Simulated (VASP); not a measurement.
# Si2Br3 (P4/mmm) in VASP: relaxation of cell and atoms with PBE

Aim: the relaxation of cell and atoms of Si2Br3 with PBE.

All numbers are computed with VASP 6.6.1; they aren't measurements. Logs are shortened: lines on timing, memory, paths and dates and some standing lists are left out, and cuts for length are marked.

## (1) The cell of the first run

It takes space group P4/mmm (No. 123, tetragonal). Conventional cell: a = 5.793 Å, b = 5.793 Å, c = 5.014 Å, α = 90.00°, β = 90.00°, γ = 90.00°. Within 3.3 Å of Si (site symmetry 4/mmm) lie 2 Br at 2.51 Å. Within 5.1 Å of Si (site symmetry 4/mmm) lie 16 Br at 3.83 to 4.80 Å and 6 Si at 4.10 to 5.01 Å. Br (site symmetry 4/mmm) has 2 Si at 2.51 Å and 4 Br at 2.90 Å within 3.3 Å. Within 3.9 Å of Br (site symmetry mmm) lie 2 Br at 2.90 Å and 8 Si at 3.83 Å.

The cell was generated, and may not be a known phase.

## (2) Relaxation of cell and atoms, PBE

Contents of INCAR:

```
ALGO = Normal
EDIFF = 1E-6
EDIFFG = -0.01
ENCUT = 600
GGA = PE
IBRION = 2
ISIF = 3
ISMEAR = 0
LASPH = True
LCHARG = False
LREAL = False
LWAVE = False
NELM = 80
NSW = 100
PREC = Accurate
SIGMA = 0.1
```

Contents of KPOINTS:

```
k-points
0
Gamma
  8 8 8
```

Contents of POSCAR:

```
Si2Br3
1.0
    5.7931155708      0.0000000000      0.0000000000
    0.0000000000      5.7931155708      0.0000000000
    0.0000000000      0.0000000000      5.0141615265
Si Br
2 3
Direct
    0.0000000000      0.0000000000      0.5000000000
    0.5000000000      0.5000000000      0.5000000000
    0.0000000000      0.0000000000      0.0000000000
    0.0000000000      0.5000000000      0.0000000000
    0.5000000000      0.0000000000      0.0000000000
```

Potentials or basis: VASP PAW PBE potentials, release 64 (Si, Br).

Launch:

```bash
> cat potpaw_PBE.64/Si/POTCAR potpaw_PBE.64/Br/POTCAR > POTCAR
> mpirun -np 1 vasp_std > vasp.out
```

OUTCAR:

```text
EDIFF = 1E-6
   EDIFFG = -0.01
   ENCUT = 600
   GGA = PE
   IBRION = 2
   ISIF = 3
   ISMEAR = 0
   LASPH = True
   LREAL = False
   NELM = 80
   NSW = 100
   PREC = Accurate

 ion  position               nearest neighbor table
   1  0.000  0.000  0.500-   3 2.51   3 2.51
   2  0.500  0.500  0.500-
   3  0.000  0.000  0.000-   1 2.51   1 2.51
   4  0.000  0.500  0.000-
   5  0.500  0.000  0.000-

  LATTYP: Found a simple tetragonal cell.
 ALAT       =     5.7931155708
 C/A-ratio  =     0.8655379761

  Lattice vectors:

 A1 = (   5.7931155708,   0.0000000000,   0.0000000000)
 A2 = (   0.0000000000,   5.7931155708,   0.0000000000)
 A3 = (   0.0000000000,   0.0000000000,   5.0141615265)

Analysis of symmetry for initial positions (statically):
=====================================================================
 Subroutine PRICEL returns:
 Original cell was already a primitive cell.

 Routine SETGRP: Setting up the symmetry group for a
 simple tetragonal supercell.

 Subroutine GETGRP returns: Found 16 space group operations
 (whereof 16 operations were pure point group operations)
 out of a pool of 16 trial point group operations.

The static configuration has the point symmetry D_4h.

Analysis of symmetry for dynamics (positions and initial velocities):
=====================================================================
 Subroutine PRICEL returns:
 Original cell was already a primitive cell.

 Routine SETGRP: Setting up the symmetry group for a
 simple tetragonal supercell.

 Subroutine GETGRP returns: Found 16 space group operations
 (whereof 16 operations were pure point group operations)
 out of a pool of 16 trial point group operations.

The dynamic configuration has the point symmetry D_4h.

 Subroutine INISYM returns: Found 16 space group operations
 (whereof 16 operations are pure point group operations),
 and found     1 'primitive' translations

----------------------------------------------------------------------------------------

                                     Primitive cell

  volume of cell :     168.2762

  direct lattice vectors                    reciprocal lattice vectors
     5.793115571  0.000000000  0.000000000     0.172618686  0.000000000  0.000000000
     0.000000000  5.793115571  0.000000000     0.000000000  0.172618686  0.000000000
     0.000000000  0.000000000  5.014161526     0.000000000  0.000000000  0.199435139

  length of vectors
     5.793115571  5.793115571  5.014161526     0.172618686  0.172618686  0.199435139

  position of ions in fractional coordinates (direct lattice)
     0.000000000  0.000000000  0.500000000
     0.500000000  0.500000000  0.500000000
     0.000000000  0.000000000  0.000000000
     0.000000000  0.500000000  0.000000000
     0.500000000  0.000000000  0.000000000

  ion indices of the primitive-cell ions
   primitive index   ion index
                 1           1
                 2           2
                 3           3
                 4           4
                 5           5

----------------------------------------------------------------------------------------

 KPOINTS: k-points

Automatic generation of k-mesh.
 Grid dimensions read from file:
 generate k-points for:    8    8    8

 Generating k-lattice:

  Cartesian coordinates                     Fractional coordinates (reciprocal lattice)
     0.021577336  0.000000000  0.000000000     0.125000000  0.000000000  0.000000000
     0.000000000  0.021577336  0.000000000     0.000000000  0.125000000  0.000000000
     0.000000000  0.000000000  0.024929392     0.000000000  0.000000000  0.125000000

  Length of vectors
     0.021577336  0.021577336  0.024929392

  Shift w.r.t. Gamma in fractional coordinates (k-lattice)
     0.000000000  0.000000000  0.000000000

 Subroutine IBZKPT returns following result:
 ===========================================

 Found     75 irreducible k-points:

 Following reciprocal coordinates:
            Coordinates               Weight
  0.000000  0.000000  0.000000      1.000000
  0.125000  0.000000  0.000000      4.000000
  0.250000  0.000000  0.000000      4.000000
  0.375000  0.000000  0.000000      4.000000
  0.500000  0.000000  0.000000      2.000000
  0.125000  0.125000  0.000000      4.000000
[... 16 lines left out ...]
  0.375000  0.125000  0.125000     16.000000
  0.500000  0.125000  0.125000      8.000000
 [... further k-points ...]
   k-points           NKPTS =     75   k-points in BZ     NKDIM =     75   number of bands    NBANDS=     18
   number of dos      NEDOS =    301   number of ions     NIONS =      5
   total plane-waves  NPLWV =  92160
   dimension x,y,z NGX =    48 NGY =   48 NGZ =   40
   dimension x,y,z NGXF=    96 NGYF=   96 NGZF=   80
   ions per type =               2   3
   NGX,Y,Z   is equivalent  to a cutoff of  13.77, 13.77, 13.26 a.u.
   NGXF,Y,Z  is equivalent  to a cutoff of  27.55, 27.55, 26.52 a.u.
 SYSTEM =  unknown system
   PREC   = accura    normal or accurate (medium, high low for compatibility)
   ISTART =      0    job   : 0-new  1-cont  2-samecut
   ICHARG =      2    charge: 1-file 2-atom 10-const
   ISPIN  =      1    spin polarized calculation?
   LNONCOLLINEAR =      F non collinear calculations
   LSORBIT =      F    spin-orbit coupling
   LASPH  =      T    aspherical Exc in radial PAW
   ENCUT  =  600.0 eV  44.10 Ry    6.64 a.u.  11.57 11.57 10.01*2*pi/ulx,y,z
   NELM   =     80;   NELMIN=  2; NELMDL= -5     # of ELM steps
   EDIFF  = 0.1E-05   stopping-criterion for ELM
   LREAL  =      F    real-space projection
   EDIFFG = -.1E-01   stopping-criterion for IOM
   NSW    =    100    number of steps for IOM
   IBRION =      2    ionic relax: 0-MD 1-quasi-New 2-CG
   NFREE  =      1    steps in history (QN), initial steepest desc. (CG)
   ISIF   =      3    stress and relaxation
   ISYM   =      2    0-nonsym 1-usesym 2-fastsym
   POTIM  = 0.5000    time-step for ionic-motion
   TEBEG  =    0.0;   TEEND  =   0.0 temperature during run
   PSTRESS=    0.0 pullay stress
   NELECT =      29.0000    total number of electrons
   NUPDOWN=      -1.0000    fix difference up-down
   EMIN   =  10.00;   EMAX   =-10.00  energy-range for DOS
   EFERMI =   0.00;   METHOD = LEGACY
   ISMEAR =     0;   SIGMA  =   0.10  broadening in eV -4-tet -1-fermi 0-gaus
   EFERMI_NEDOS =   21; number of points for ismear=-14 and -15
   IALGO  =     38    algorithm
   IMIX   =      4    mixing-type and parameters
     AMIX     =   0.40;   BMIX     =  1.00
     AMIX_MAG =   1.60;   BMIX_MAG =  1.00
  volume/ion in A,a.u.               =      33.66       227.12
  Fermi-wavevector in a.u.,A,eV,Ry     =   0.911031  1.721599 11.292535  0.829978
  Thomas-Fermi vector in A             =   2.035263
   LORBIT       =      0    0 simple, 1 ext, 2 COOP (PROOUT), +10 PAW based schemes
   GGA     = PE    functional components
   LHFCALC =     F    Hartree Fock is set to
   AEXX    =    0.0000 exact exchange contribution
   IVDW    =     0    specifies the selected vdW correction
   LEPSILON=     F    determine dielectric tensor
   LRPA    =     F    only Hartree local field effects (RPA)
 conjugate gradient relaxation of ions
 non-spin polarized calculation
 Gauss-broadening in eV      SIGMA  =   0.10
  energy-cutoff  :      600.00
  volume of cell :      168.28
 maximum number of plane-waves:      5684
 NGX is ok and might be reduce to    48

--------------------------------------- Ionic step        1  -------------------------------------------

 number of electron      29.0000001 magnetization

 Free energy of the ion-electron system (eV)
  ---------------------------------------------------
  ext. energy  EPLUGINS =         0.00000000
  ---------------------------------------------------
  free energy    TOTEN  =        -9.97330389 eV

  energy without entropy =       -9.93324476  energy(sigma->0) =       -9.95327433

------------------------ aborting loop because EDIFF is reached ----------------------------------------

  FORCE on cell =-STRESS in cart. coord.  units (eV):
  Direction    XX          YY          ZZ          XY          YZ          ZX
  --------------------------------------------------------------------------------------
  -------------------------------------------------------------------------------------
  Total       -0.7343402     -0.7343402      0.4086888      0.0000000     -0.0000000      0.0000000
  in kB       -6.9917389     -6.9917389      3.8911739      0.0000000     -0.0000000      0.0000000
  external PRESSURE =      -3.3641013 kB  Pullay stress =       0.0000000 kB
[... 98 lines left out ...]
  FREE ENERGIE OF THE ION-ELECTRON SYSTEM (eV)
  ---------------------------------------------------
  free  energy   TOTEN  =       -10.0392864506 eV

  energy  without entropy=      -10.0152605069  energy(sigma->0) =      -10.02727348

[... ionic steps 4 to 7 ...]

--------------------------------------- Ionic step        8  -------------------------------------------

 number of electron      29.0000007 magnetization

------------------------ aborting loop because EDIFF is reached ----------------------------------------

  FORCE on cell =-STRESS in cart. coord.  units (eV):
  Direction    XX          YY          ZZ          XY          YZ          ZX
  --------------------------------------------------------------------------------------
  -------------------------------------------------------------------------------------
  Total        0.2022287      0.2022287      0.0419945      0.0000000      0.0000000      0.0000000
  in kB        2.0473955      2.0473955      0.4251585      0.0000000      0.0000000      0.0000000
  external PRESSURE =       1.5066498 kB  Pullay stress =       0.0000000 kB
[... 63 lines left out ...]
  energy  without entropy=      -10.0379910084  energy(sigma->0) =      -10.04994879

--------------------------------------- Ionic step       10  -------------------------------------------

 number of electron      29.0000006 magnetization

 Free energy of the ion-electron system (eV)
  ---------------------------------------------------
  ext. energy  EPLUGINS =         0.00000000
  ---------------------------------------------------
  free energy    TOTEN  =       -10.06195565 eV

  energy without entropy =      -10.03806129  energy(sigma->0) =      -10.05000847

 E-fermi :   2.0546     XC(G=0):  -8.1636

 val. band max:        2.0508054327   @ k =   0.5000   0.1250   0.5000
 cond. band min:       2.0667435677   @ k =   0.3750   0.3750   0.3750
 fundamental gap:      0.0159381350
 Fermi energy:         2.0545639662

 k-point     1 :       0.0000    0.0000    0.0000
  band No.  band energies     occupation
      1     -15.0993      2.00000
      2     -12.5904      2.00000
      3     -12.0723      2.00000
      4      -5.0530      2.00000
      5      -4.4484      2.00000
      6      -4.4484      2.00000
[... 10 lines left out ...]
     17       3.0998      0.00000
     18       4.1925      0.00000
[... 466 lines left out ...]
      2     -12.8431      2.00000
      3     -12.3780      2.00000
      4      -5.1720      2.00000
      5      -4.8471      2.00000
      6      -4.1134      2.00000
[... 10 lines left out ...]
     17       2.7640      0.00000
     18       3.1726      0.00000

 [... further k-points ...]

------------------------ aborting loop because EDIFF is reached ----------------------------------------

  FORCE on cell =-STRESS in cart. coord.  units (eV):
  Direction    XX          YY          ZZ          XY          YZ          ZX
  --------------------------------------------------------------------------------------
  -------------------------------------------------------------------------------------
  Total        0.0017260      0.0017260      0.0005960      0.0000000      0.0000000      0.0000000
  in kB        0.0173687      0.0173687      0.0059974      0.0000000      0.0000000      0.0000000
  external PRESSURE =       0.0135783 kB  Pullay stress =       0.0000000 kB
[... 20 lines left out ...]
  FREE ENERGIE OF THE ION-ELECTRON SYSTEM (eV)
  ---------------------------------------------------
  free  energy   TOTEN  =       -10.0619556475 eV

  energy  without entropy=      -10.0380612935  energy(sigma->0) =      -10.05000847

 reached required accuracy - stopping structural energy minimisation
```

Wall time 14 min (1 thread of Intel Xeon 6975P-C (Granite Rapids), shared host); peak memory 0.48 GiB.

Results:

```
Free energy                           : -10.0620 eV
Relaxed volume                        : 31.84 Å³/atom
Relaxed cell                          : a = 5.544 Å, b = 5.544 Å, c = 5.181 Å, α = 90.00°, β = 90.00°, γ = 90.00°
Space group after relaxing (to 0.1 Å) : P4/mmm (No. 123)
Energy gained by relaxing             : 17.7 meV/atom
Ionic steps                           : 10
Pressure after relaxing               : 0.0 GPa
Band gap on the k mesh                : zero (an odd number of electrons rules out a gap without spin polarisation)
```

Step by step:
| step | energy change (eV) | largest force (eV/Å) | pressure (GPa) | volume (Å³) |
| --- | --- | --- | --- | --- |
| 1 | 0.0000 | 0.0000 | -0.34 | 168.28 |
| 2 | -0.0137 | 0.0000 | -0.35 | 166.55 |
| 3 | -0.0660 | 0.0000 | -0.21 | 161.38 |
| 4 | -0.0268 | 0.0000 | 1.43 | 151.00 |
| 5 | -0.0859 | 0.0000 | 0.23 | 157.77 |
| 6 | -0.0861 | 0.0000 | 0.30 | 157.28 |
| 7 | -0.0869 | 0.0000 | 0.03 | 159.04 |
| 8 | -0.0881 | 0.0000 | 0.15 | 158.25 |
| 9 | -0.0886 | 0.0000 | -0.04 | 159.50 |
| 10 | -0.0887 | 0.0000 | 0.00 | 159.22 |

Final structure:
```
CELL_PARAMETERS angstrom
5.54378 0.00000 0.00000
0.00000 5.54378 0.00000
0.00000 0.00000 5.18055
ATOMIC_POSITIONS crystal
Si 0.00000 0.00000 0.50000
Si 0.50000 0.50000 0.50000
Br 0.00000 0.00000 0.00000
Br 0.00000 0.50000 0.00000
Br 0.50000 0.00000 0.00000
```

Caveat: an odd number of electrons without spin polarisation forces a metal; a magnetic or distorted state may lie lower.
